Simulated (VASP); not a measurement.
# CmP (P-6m2) in VASP: notebook

CmP is run at these levels: PBE+U; tasks: relaxation of shape and atoms at fixed volume, single point.

All numbers are computed with VASP 6.6.1; they aren't measurements. Logs are shortened: lines on timing, memory, paths and dates and some standing lists are left out, and cuts for length are marked.

### Step 1. The cell of the first run

It takes space group P-6m2 (No. 187, hexagonal). The conventional cell has a = 4.040 Å, b = 4.040 Å, c = 3.629 Å, α = 90.00°, β = 90.00°, γ = 120.00°. Within 4.1 Å of Cm (site symmetry -6m2) lie 6 P at 2.96 Å and 8 Cm at 3.63 to 4.04 Å. P (site symmetry -6m2) has 6 Cm at 2.96 Å and 8 P at 3.63 to 4.04 Å within 4.1 Å.

### Step 2. Relaxation of shape and atoms at fixed volume, PBE+U, collinear spin (25.65 Å³/atom)

Contents of INCAR:

```
ALGO = Normal ; EDIFF = 1E-6
EDIFFG = -0.04 ; ENCUT = 600
GGA = PE ; IBRION = 2
ISIF = 4 ; ISMEAR = 0
ISPIN = 2 ; LASPH = True
LCHARG = False ; LDAU = True
LDAUJ = 0 0 ; LDAUL = 3 -1
LDAUPRINT = 1 ; LDAUTYPE = 2
LDAUU = 4 0 ; LMAXMIX = 6
LORBIT = 11 ; LREAL = False
LWAVE = False ; MAGMOM = 7.54 -0.14
NELM = 150 ; NSW = 60
PREC = Accurate ; SIGMA = 0.05
```

Contents of KPOINTS:

```
k-points
0
Gamma
  6 6 6
```

Contents of POSCAR:

```
CmP
1.0
    4.0396162518      0.0000000000      0.0000000000
   -2.0198081259      3.4984102956      0.0000000000
    0.0000000000      0.0000000000      3.6293970448
Cm P
1 1
Direct
    0.0000000000      0.0000000000      0.0000000000
    0.6666666667      0.3333333333      0.5000000000
```

Potentials or basis: VASP PAW PBE potentials, release 64 (Cm, P).

Run with:

```
> cat potpaw_PBE.64/Cm/POTCAR potpaw_PBE.64/P/POTCAR > POTCAR
> mpirun -np 1 vasp_std > vasp.out
```

OUTCAR:

```text
EDIFF = 1E-6
   EDIFFG = -0.04
   ENCUT = 600
   GGA = PE
   IBRION = 2
   ISIF = 4
   ISMEAR = 0
   ISPIN = 2
   LASPH = True
   LORBIT = 11
   LREAL = False
   NELM = 150
   NSW = 60
   PREC = Accurate

 ion  position               nearest neighbor table
   1  0.000  0.000  0.000-   2 2.96   2 2.96   2 2.96   2 2.96   2 2.96   2 2.96
   2  0.667  0.333  0.500-   1 2.96   1 2.96   1 2.96   1 2.96   1 2.96   1 2.96

  LATTYP: Found a hexagonal cell.
 ALAT       =     4.0396162518
 C/A-ratio  =     0.8984509465

  Lattice vectors:

 A1 = (   4.0396162518,   0.0000000000,   0.0000000000)
 A2 = (  -2.0198081259,   3.4984102956,   0.0000000000)
 A3 = (   0.0000000000,   0.0000000000,   3.6293970448)

Analysis of symmetry for initial positions (statically):
=====================================================================
 Subroutine PRICEL returns:
 Original cell was already a primitive cell.

 Routine SETGRP: Setting up the symmetry group for a
 hexagonal supercell.

 Subroutine GETGRP returns: Found 12 space group operations
 (whereof 12 operations were pure point group operations)
 out of a pool of 24 trial point group operations.

The static configuration has the point symmetry D_3h.

Analysis of symmetry for dynamics (positions and initial velocities):
=====================================================================
 Subroutine PRICEL returns:
 Original cell was already a primitive cell.

 Routine SETGRP: Setting up the symmetry group for a
 hexagonal supercell.

 Subroutine GETGRP returns: Found 12 space group operations
 (whereof 12 operations were pure point group operations)
 out of a pool of 24 trial point group operations.

The dynamic configuration has the point symmetry D_3h.

Analysis of structural, dynamic, and magnetic symmetry:
=====================================================================
 Subroutine PRICEL returns:
 Original cell was already a primitive cell.

 Routine SETGRP: Setting up the symmetry group for a
 hexagonal supercell.

 Subroutine GETGRP returns: Found 12 space group operations
 (whereof 12 operations were pure point group operations)
 out of a pool of 24 trial point group operations.

The overall configuration has the point symmetry D_3h.

 Subroutine INISYM returns: Found 12 space group operations
 (whereof 12 operations are pure point group operations),
 and found     1 'primitive' translations

----------------------------------------------------------------------------------------

                                     Primitive cell

  volume of cell :      51.2915

  direct lattice vectors                    reciprocal lattice vectors
     4.039616252  0.000000000  0.000000000     0.247548266  0.142922058  0.000000000
    -2.019808126  3.498410296  0.000000000     0.000000000  0.285844116  0.000000000
     0.000000000  0.000000000  3.629397045     0.000000000  0.000000000  0.275527860

  length of vectors
     4.039616252  4.039616252  3.629397045     0.285844116  0.285844116  0.275527860

  position of ions in fractional coordinates (direct lattice)
     0.000000000  0.000000000  0.000000000
     0.666666667  0.333333333  0.500000000

  ion indices of the primitive-cell ions
   primitive index   ion index
                 1           1
[... 133 lines left out ...]
  -------------------------------------------------------------------------------------
  Total       -0.5286570     -0.5286570     -0.3130895      0.0000000      0.0000000      0.0000000
  in kB      -16.5135052    -16.5135052     -9.7798852      0.0000000      0.0000000      0.0000000
  external PRESSURE =     -14.2689652 kB  Pullay stress =       0.0000000 kB

 VOLUME and BASIS-vectors are now :
 -----------------------------------------------------------------------------
  energy-cutoff  :      600.00
  volume of cell :       51.29
      direct lattice vectors                 reciprocal lattice vectors
     4.039616252  0.000000000  0.000000000     0.247548266  0.142922058  0.000000000
    -2.019808126  3.498410296  0.000000000     0.000000000  0.285844116  0.000000000
     0.000000000  0.000000000  3.629397045     0.000000000  0.000000000  0.275527860

 POSITION                                       TOTAL-FORCE (eV/Angst)
 -----------------------------------------------------------------------------------
      0.00000      0.00000      0.00000         0.000000      0.000000      0.000000
      2.01981      1.16614      1.81470        -0.000000      0.000000      0.000000
 -----------------------------------------------------------------------------------
    total drift:                               -0.000000      0.000000     -0.000000

  FREE ENERGIE OF THE ION-ELECTRON SYSTEM (eV)
  ---------------------------------------------------
  free  energy   TOTEN  =       -24.8931177659 eV

  energy  without entropy=      -24.8927218335  energy(sigma->0) =      -24.89291980

atom =   1  type =  1  l = 3

 onsite density matrix

[... 28 lines left out ...]
  o =  0.0186  v =  0.0000  0.0000  0.0000  0.0000  0.0000  0.0000  0.0000 -0.0000 -0.0091 -0.0000  0.0000 -0.0000  1.0000 -0.0000      0.0000  0.0000  0.0000  0.0000  0.0000  0.0000  0.0000  0.0000  0.0000  0.0000  0.0000  0.0000  0.0000  0.0000
  o =  0.9855  v =  0.0000  0.0000 -0.0000 -1.0000  0.0000  0.0000 -0.0000  0.0000  0.0000  0.0000  0.0000  0.0000  0.0000  0.0000      0.0000  0.0000  0.0000  0.0000  0.0000  0.0000  0.0000  0.0000  0.0000  0.0000  0.0000  0.0000  0.0000  0.0000
  o =  0.9887  v =  1.0000 -0.0000 -0.0000  0.0000 -0.0000  0.0000  0.0000  0.0000  0.0000  0.0000  0.0000  0.0000  0.0000  0.0000      0.0000  0.0000  0.0000  0.0000  0.0000  0.0000  0.0000  0.0000  0.0000  0.0000  0.0000  0.0000  0.0000  0.0000
  o =  0.9889  v =  0.0000 -0.0000  0.0000  0.0000  0.0000 -0.0000 -1.0000  0.0000  0.0000  0.0000  0.0000  0.0000  0.0000  0.0000      0.0000  0.0000  0.0000  0.0000  0.0000  0.0000  0.0000  0.0000  0.0000  0.0000  0.0000  0.0000  0.0000  0.0000
  o =  0.9896  v = -0.0000  0.0000 -0.0000 -0.0000 -1.0000  0.0000 -0.0000  0.0000  0.0000  0.0000  0.0000  0.0000  0.0000  0.0000      0.0000  0.0000  0.0000  0.0000  0.0000  0.0000  0.0000  0.0000  0.0000  0.0000  0.0000  0.0000  0.0000  0.0000
  o =  0.9896  v = -0.0000 -0.0000 -1.0000  0.0000  0.0000 -0.0000  0.0000  0.0000  0.0000  0.0000  0.0000  0.0000  0.0000  0.0000      0.0000  0.0000  0.0000  0.0000  0.0000  0.0000  0.0000  0.0000  0.0000  0.0000  0.0000  0.0000  0.0000  0.0000
  o =  0.9915  v =  0.0000  0.9887 -0.0000  0.0000  0.0000  0.1500 -0.0000  0.0000  0.0000  0.0000  0.0000  0.0000  0.0000  0.0000      0.0000  0.0000  0.0000  0.0000  0.0000  0.0000  0.0000  0.0000  0.0000  0.0000  0.0000  0.0000  0.0000  0.0000
  o =  0.9915  v =  0.0000  0.1500 -0.0000 -0.0000 -0.0000 -0.9887  0.0000  0.0000  0.0000  0.0000  0.0000  0.0000  0.0000  0.0000      0.0000  0.0000  0.0000  0.0000  0.0000  0.0000  0.0000  0.0000  0.0000  0.0000  0.0000  0.0000  0.0000  0.0000

--------------------------------------- Ionic step        2  -------------------------------------------

 number of electron      23.0000000 magnetization       7.0648134

 Free energy of the ion-electron system (eV)
  ---------------------------------------------------
  ext. energy  EPLUGINS =         0.00000000
  ---------------------------------------------------
  free energy    TOTEN  =       -24.89352192 eV

  energy without entropy =      -24.89304742  energy(sigma->0) =      -24.89328467

 E-fermi :   7.3823     XC(G=0): -10.2771

 val. band max:        7.3612536698   @ k =   0.5000  -0.0000   0.0000
 cond. band min:       7.5237667337   @ k =   0.1667   0.0000   0.0000
 fundamental gap:      0.1625130639
 Fermi energy:         7.3822567391

 spin component 1

 k-point     1 :       0.0000    0.0000    0.0000
  band No.  band energies     occupation
      1     -44.4558      1.00000
      2     -14.1628      1.00000
      3     -14.1628      1.00000
      4     -13.9561      1.00000
      5      -2.8929      1.00000
      6       2.7202      1.00000
[... 1049 lines left out ...]
     18      12.6447      0.00000
     19      14.6614      0.00000

 [... further k-points ...]

------------------------ aborting loop because EDIFF is reached ----------------------------------------

  FORCE on cell =-STRESS in cart. coord.  units (eV):
  Direction    XX          YY          ZZ          XY          YZ          ZX
  --------------------------------------------------------------------------------------
  -------------------------------------------------------------------------------------
  Total       -0.4828948     -0.4828948     -0.4484124      0.0000000      0.0000000      0.0000000
  in kB      -15.0840442    -15.0840442    -14.0069264      0.0000000      0.0000000      0.0000000
  external PRESSURE =     -14.7250049 kB  Pullay stress =       0.0000000 kB

 VOLUME and BASIS-vectors are now :
 -----------------------------------------------------------------------------
  energy-cutoff  :      600.00
  volume of cell :       51.29
      direct lattice vectors                 reciprocal lattice vectors
     4.032626654  0.000000000  0.000000000     0.247977332  0.143169780 -0.000000000
    -2.016313327  3.492357126 -0.000000000     0.000000000  0.286339559 -0.000000000
     0.000000000  0.000000000  3.641989339     0.000000000  0.000000000  0.274575213

 POSITION                                       TOTAL-FORCE (eV/Angst)
 -----------------------------------------------------------------------------------
      0.00000      0.00000      0.00000         0.000000      0.000000     -0.000000
      2.01631      1.16412      1.82099         0.000000     -0.000000      0.000000
 -----------------------------------------------------------------------------------
    total drift:                               -0.000000      0.000000      0.000000

  FREE ENERGIE OF THE ION-ELECTRON SYSTEM (eV)
  ---------------------------------------------------
  free  energy   TOTEN  =       -24.8935219202 eV

  energy  without entropy=      -24.8930474233  energy(sigma->0) =      -24.89328467

 reached required accuracy - stopping structural energy minimisation

 total charge

# of ion       s       p       d       f       tot
--------------------------------------------------
    1        2.166   6.242   0.722   6.983  16.113
    2        1.028   1.508   0.000   0.000   2.536
--------------------------------------------------
tot          3.194   7.750   0.722   6.983  18.649

 magnetization (x)

# of ion       s       p       d       f       tot
--------------------------------------------------
    1        0.026  -0.100   0.166   6.837   6.929
    2       -0.012  -0.090   0.000   0.000  -0.101
--------------------------------------------------
tot          0.014  -0.189   0.166   6.837   6.828
```

Wall time 83 s (1 thread of Intel Xeon Platinum 8559C (Emerald Rapids), shared host); peak memory 0.25 GiB.

What came out:

```yaml
Free_energy: -24.8935 eV
Energy_gained_by_relaxing: 0.2 meV/atom
Ionic_steps: 2
Pressure_after_relaxing: -1.5 GPa
Net_moment: 7.06 μB per cell
Site_moments: Cm +6.93; P -0.10 μB
Valence_electrons_inside_the_program's_atomic_spheres: Cm 16.11; P 2.54
```

Stress tensor (GPa, compression positive):
```
-1.51  0.00  0.00
 0.00 -1.51  0.00
 0.00  0.00 -1.40
```

The path:
| step | energy change (eV) | largest force (eV/Å) | pressure (GPa) | volume (Å³) |
| --- | --- | --- | --- | --- |
| 1 | 0.0000 | 0.0000 | -1.43 | 51.29 |
| 2 | -0.0004 | 0.0000 | -1.47 | 51.29 |

Final structure:
```yaml
crystal:
  lattice:
    - [4.03263, 0.00000, 0.00000]
    - [-2.01631, 3.49236, 0.00000]
    - [0.00000, 0.00000, 3.64199]
  atoms:
    - { symbol: Cm, position: [0.00000, 0.00000, 0.00000] }
    - { symbol: P, position: [0.66667, 0.33333, 0.50000] }
```

Eigenvalues of the final occupation matrices:
```csv
site,spin,trace,eigenvalues
site 1 f,1,6.93,0.99 0.99 0.99 0.99 0.99 0.99 0.99
site 1 f,2,0.07,0.00 0.01 0.01 0.01 0.01 0.02 0.02
```

Caveat: the magnetic or orbital state may not be the lowest; spin-orbit coupling is left out, which moves the levels of the heavy elements; the U is typed as a test and isn't derived for this compound.

### Step 3. Single point, PBE+U, collinear spin (28.42 Å³/atom)

This run uses another cell than the first one, of 28.42 Å³/atom.

Contents of INCAR:

```
SYSTEM = CmP
PREC = Accurate ; ENCUT = 520
EDIFF = 1E-6 ; ISMEAR = 0
SIGMA = 0.05 ; LREAL = .FALSE.
LASPH = .TRUE. ; NELM = 150
ALGO = Normal ; ISIF = 2
LWAVE = .FALSE. ; LCHARG = .TRUE.
ISPIN = 2 ; MAGMOM = 7.6 -0.14
LORBIT = 11 ; LMAXMIX = 6
LDAU = .TRUE. ; LDAUTYPE = 2
LDAUL = 3 -1 ; LDAUU = 4 0
LDAUJ = 0 0 ; LDAUPRINT = 1
GGA = PE ; LELF = .TRUE.
LVHAR = .TRUE. ; NBANDS = 22
```

Contents of KPOINTS:

```
regular mesh
0
G
  6 6 6
  0 0 0
```

Contents of POSCAR:

```
CmP
1.0
    4.1910675071      0.0000000000      0.0000000000
   -2.0955337536      3.6295709301      0.0000000000
    0.0000000000      0.0000000000      3.7360973137
Cm P
1 1
Direct
    0.0000000000      0.0000000000      0.0000000000
    0.6666666667      0.3333333333      0.5000000000
```

Potentials or basis: VASP PAW PBE potentials, release 64 (Cm, P).

Run with:

```
> cat potpaw_PBE.64/Cm/POTCAR potpaw_PBE.64/P/POTCAR > POTCAR
> mpirun -np 1 vasp_std > vasp.out
```

Run time: 54 s. Hardware: 1 thread of Intel Xeon Platinum 8559C (Emerald Rapids), shared host; peak memory 0.24 GiB.

Results (log left out):

```
Free energy                                           : -24.7376 eV
Pressure                                              : -7.1 GPa
Net moment                                            : 7.06 μB per cell
Site moments                                          : Cm +6.92; P -0.10 μB
Valence electrons inside the program's atomic spheres : Cm 16.00; P 2.49
```

Stress tensor (GPa, compression positive):
```
-7.21  0.00  0.00
 0.00 -7.21  0.00
 0.00  0.00 -6.84
```

Levels at points of the mesh, in eV from the Fermi level:
Spin up:
| k point | band 12 | band 13 | band 14 | band 15 | band 16 | band 17 | band 18 | band 19 |
| --- | --- | --- | --- | --- | --- | --- | --- | --- |
| (0.00, 0.00, 0.00) | -4.85 | -1.20 | -1.20 | -0.40 | 0.79 | 1.60 | 4.06 | 4.06 |
| (0.50, 0.00, 0.00) | -4.76 | -3.76 | -0.46 | -0.27 | -0.23 | 3.47 | 3.76 | 4.25 |
| (0.00, 0.00, 0.50) | -4.77 | -4.29 | -0.54 | -0.54 | 1.52 | 1.52 | 3.37 | 3.37 |
| (0.50, 0.00, 0.50) | -4.78 | -2.89 | -1.92 | -1.72 | 1.06 | 3.96 | 4.27 | 4.35 |
Spin down:
```
           k point  band 6  band 7  band 8  band 9  band 10  band 11
(0.00, 0.00, 0.00)   -1.01   -1.01    0.31    0.63     1.57     2.70
(0.50, 0.00, 0.00)   -3.46   -0.56   -0.46    0.68     2.57     2.72
(0.00, 0.00, 0.50)   -4.16   -0.68   -0.68    2.44     2.55     2.55
(0.50, 0.00, 0.50)   -2.65   -1.84   -1.53    1.75     2.68     2.74
```

Eigenvalues of the final occupation matrices:
| site | spin | trace | eigenvalues |
| --- | --- | --- | --- |
| site 1 f | 1 | 6.93 | 0.99 0.99 0.99 0.99 0.99 0.99 0.99 |
| site 1 f | 2 | 0.06 | 0.00 0.01 0.01 0.01 0.01 0.02 0.02 |

Caveat: the magnetic or orbital state may not be the lowest; the cell stands under tension; spin-orbit coupling is left out, which moves the levels of the heavy elements; the U is typed as a test and isn't derived for this compound.

### Step 4. Relaxation of shape and atoms at fixed volume, PBE+U, collinear spin (28.42 Å³/atom)

This run uses another cell than the first one, of 28.42 Å³/atom.

Contents of INCAR:

```
PREC = Accurate ; ENCUT = 600
EDIFF = 1E-6 ; ISMEAR = 0
SIGMA = 0.05 ; LREAL = False
LASPH = True ; NELM = 150
ALGO = Fast ; ISIF = 4
LWAVE = False ; LCHARG = False
ISPIN = 2 ; MAGMOM = 7.6 -0.14
LORBIT = 11 ; LMAXMIX = 6
LDAU = True ; LDAUTYPE = 2
LDAUL = 3 -1 ; LDAUU = 4 0
LDAUJ = 0 0 ; LDAUPRINT = 1
GGA = PE ; IBRION = 2
NSW = 60 ; EDIFFG = -0.04
```

Contents of KPOINTS:

```
regular mesh
0
Gamma
  6 6 6
```

POSCAR is that of step 3.

Run with:

```
> cat potpaw_PBE.64/Cm/POTCAR potpaw_PBE.64/P/POTCAR > POTCAR
> mpirun -np 1 vasp_std > vasp.out
```

Wall time 2 min (1 thread of Intel Xeon Platinum 8559C (Emerald Rapids), shared host); peak memory 0.28 GiB.

Results (log left out):

```
Free energy                                           : -24.7393 eV
Energy gained by relaxing                             : 0.1 meV/atom
Ionic steps                                           : 2
Pressure after relaxing                               : -7.0 GPa
Net moment                                            : 7.06 μB per cell
Site moments                                          : Cm +6.92; P -0.10 μB
Valence electrons inside the program's atomic spheres : Cm 16.00; P 2.49
```

The path:
```
step  energy change (eV)  largest force (eV/Å)  pressure (GPa)  volume (Å³)
   1              0.0000                0.0000           -6.98        56.83
   2             -0.0001                0.0000           -6.99        56.83
```

Final structure:
```
Cm P
1.0
     4.18685    0.00000    0.00000
    -2.09342    3.62592    0.00000
     0.00000    0.00000    3.74363
Cm P
1 1
Direct
  0.00000 0.00000 0.00000
  0.66667 0.33333 0.50000
```

Levels at points of the mesh, in eV from the Fermi level:
Spin up:
| k point | band 13 | band 14 | band 15 | band 16 | band 17 | band 18 |
| --- | --- | --- | --- | --- | --- | --- |
| (0.00, 0.00, 0.00) | -1.19 | -1.19 | -0.40 | 0.77 | 1.60 | 4.05 |
| (0.50, 0.00, 0.00) | -3.76 | -0.49 | -0.26 | -0.23 | 3.46 | 3.78 |
| (0.00, 0.00, 0.50) | -4.30 | -0.53 | -0.53 | 1.52 | 1.52 | 3.38 |
| (0.50, 0.00, 0.50) | -2.89 | -1.93 | -1.71 | 1.05 | 3.96 | 4.28 |
Spin down:
```csv
k point,band 5,band 6,band 7,band 8,band 9,band 10,band 11,band 12
"(0.00, 0.00, 0.00)",-9.94,-1.00,-1.00,0.29,0.62,1.57,2.70,2.70
"(0.50, 0.00, 0.00)",-8.84,-3.46,-0.56,-0.48,0.68,2.57,2.72,2.97
"(0.00, 0.00, 0.50)",-8.43,-4.17,-0.67,-0.67,2.44,2.55,2.55,2.74
"(0.50, 0.00, 0.50)",-8.69,-2.65,-1.85,-1.53,1.74,2.68,2.73,2.91
```

Eigenvalues of the final occupation matrices:
| site | spin | trace | eigenvalues |
| --- | --- | --- | --- |
| site 1 f | 1 | 6.93 | 0.99 0.99 0.99 0.99 0.99 0.99 0.99 |
| site 1 f | 2 | 0.06 | 0.00 0.01 0.01 0.01 0.01 0.02 0.02 |

Caveat: the magnetic or orbital state may not be the lowest; spin-orbit coupling is left out, which moves the levels of the heavy elements; the U is typed as a test and isn't derived for this compound.

### Step 5. The runs side by side

| task | cell | cutoff (eV) | gap on the mesh (eV) | pressure (GPa) | moment (μB) |
| --- | --- | --- | --- | --- | --- |
| relaxation of shape and atoms at fixed volume | relaxed from a = 4.040, b = 4.040, c = 3.629 Å, angles 90.0, 90.0, 120.0°, 2 atoms | 600 | none | -1.5 | 7.06 |
| single point | a = 4.191, b = 4.191, c = 3.736 Å, angles 90.0, 90.0, 120.0°, 2 atoms | 520 | none | -7.1 | 7.06 |
| relaxation of shape and atoms at fixed volume | relaxed from a = 4.191, b = 4.191, c = 3.736 Å, angles 90.0, 90.0, 120.0°, 2 atoms | 600 | none | -7.0 | 7.06 |

Alike in all rows: level PBE+U; potentials or basis VASP PAW PBE potentials, release 64 (Cm, P); spin collinear; Cm f U = 4.0 eV; k mesh 6 × 6 × 6; smearing gaussian 0.05 eV.

Caveats: the magnetic or orbital state may not be the lowest; spin-orbit coupling is left out, which moves the levels of the heavy elements; the U is typed as a test and isn't derived for this compound; the cell stands under tension (at least some runs).

Total energies depend on the potentials used, so only differences within one code and one set of settings carry meaning.

The gap in the log of VASP goes by the Fermi energy; the results here count the filled bands.